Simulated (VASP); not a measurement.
Runs of VASP 6.6.1 on NaI. The structure is that of space group Fm-3m (No. 225), or close to it. The cells are those of the table. 

```tsv
cell	gap on the mesh (eV)	pressure (GPa)
a = 4.568 Å, angles 60.0°, 2 atoms	4.67	(b)
a = 4.596 Å, angles 58.0°, 2 atoms	4.66	0.8
a = 4.659 Å, angles 60.0°, 2 atoms	4.51	(a)
a = 4.545, b = 4.545, c = 4.476 Å, angles 60.5, 60.5, 59.0°, 2 atoms	4.74	0.8
a = 4.556, b = 4.556, c = 4.522 Å, angles 60.2, 60.2, 59.5°, 2 atoms	4.70	(c)
```

Alike in all rows: task single point; level HSE06; potentials or basis VASP PAW PBE potentials, release 64 (Na_pv, I); no spin polarisation; k mesh 6 × 6 × 6; cutoff (eV) 520; smearing gaussian 0.01 eV.

Question: Fill in the values left out.

Answer: (a) -0.6; (b) 0.2; (c) 0.5.

Caveats: the PAW data sets were made with another functional, which shifts forces and pressure a little; spin-orbit coupling is left out, which moves the levels of the heavy elements.

A k mesh can miss the band edges, and the runs leave out spin-orbit coupling on I.

Timing: 5 timed runs behind this (HSE06 single point; inputs of 2 atoms) needed 13 to 44 min of wall time each (median 24 min), on 2 MPI ranks of AMD EPYC 9R45 (Zen 5) or Intel Xeon Platinum 8259CL (Skylake/Cascade Lake). Launch command: `mpirun -np 2 vasp_std > vasp.out`. The hosts were shared, so the times are rough.
